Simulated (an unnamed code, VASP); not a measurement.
One calculation of PtS2, two programs

File INCAR:

```
PREC     = Accurate       # precision mode
ENCUT    = 520            # plane-wave cutoff, eV
EDIFF    = 1E-7           # SCF threshold, eV
ISMEAR   = -1             # smearing method
SIGMA    = 0.02           # smearing width, eV
LREAL    = False          # projectors in reciprocal space
LASPH    = True           # aspherical terms in the spheres
NELM     = 60             # most SCF steps
ALGO     = Normal         # electronic algorithm
ISIF     = 2              # what is computed and relaxed
LWAVE    = False          # write WAVECAR
LCHARG   = True           # write CHGCAR
LDIPOL   = True         
IDIPOL   = 3            
DIPOL    = 0.5 0.5 0.303
GGA      = PE             # functional
LELF     = True           # ELF
LVHAR    = True         
LVACPOTAV= True         
NBANDS   = 18             # bands
```

KPOINTS

```
Automatic mesh
0
Gamma
  12 12 1
```

POSCAR

```
PtS2
1.0
    3.6795233557      0.0000000000      0.0000000000
   -1.8397616779      3.1865606999      0.0000000000
    0.0000000000      0.0000000000     29.6849614792
Pt S
1 2
Direct
    0.0000000000      0.0000000000      0.3031838194
    0.3333333333      0.6666666667      0.3424435109
    0.6666666667      0.3333333333      0.2639241279
```

Input for the unnamed code:

```yaml
crystal:
  lattice:
    - [3.6795233557, 0.0, 0.0]
    - [-1.8397616779, 3.1865606999, 0.0]
    - [0.0, 0.0, 29.6849614792]
  atoms:
    - { symbol: Pt, position: [0.0, 0.0, 0.3031838194] }
    - { symbol: S, position: [0.3333333333, 0.6666666667, 0.3424435109] }
    - { symbol: S, position: [0.6666666667, 0.3333333333, 0.2639241279] }
  periodic: [true, true, false]
kpoints:
  mp_grid: { grid: [12, 12, 1] }
  band_path:
    path:
      - [0.0, 0.0, 0.0]
      - [0.5, 0.0, 0.0]
      - [0.3333333333, 0.3333333333, 0.0]
      - [0.2, 0.0, 0.0]
      - [0.151042, 0.15625, 0.0]
      - [0.0, 0.244792, 0.0]
    npoints: 1
hamiltonian:
  xc: pbe
scf:
  occupations: { method: fermi_dirac, width: 0.02 }
  n_extra_bands: 4
output:
  forces: true
  stress: true
  eigenvalues: true
```

Change from the starting cell: hydrostatic strain +4.0%.

Alike in both runs: task single point; functional PBE; k mesh 12 × 12 × 1; occupations fermi-dirac, width 0.02 eV; no spin polarisation.

```csv
,VASP,unnamed code
version,VASP 6.6.1,unnamed code
potentials or method,"VASP PAW PBE potentials, release 64 (Pt, S)","plane waves, PAW"
plane-wave cutoff (eV),520,420
valence electrons in the cell,22,30
```

```csv
,VASP,unnamed code,unnamed code less VASP
gap on the k mesh at the Fermi level (eV),1.56,1.55,-0.005
rms of the force components (eV/Å),0.017,0.032,+0.0149
```

Atom by atom the forces differ by 0.015 eV/Å (rms over components). With one functional, cell and mesh, what is left measures potentials, basis and numerics. VASP's potentials hold 22 valence electrons a cell and the unnamed code's 30, so a difference there can come from the potentials and not from the codes.

Neither program's run includes spin-orbit coupling.

Run times:

- unnamed code: 3.9 s of wall time on 2 threads of an AMD EPYC 7R13 (Zen 3), started by `dft run input.yaml --threads 2 --pin off --max-ram 20275MiB --backend cpu --events-out ev --progress --plain --runs-dir out`.

Each time is that of a single run on a shared host, so it is rough. A run may also have computed things that aren't shown. The unnamed code was a development build.
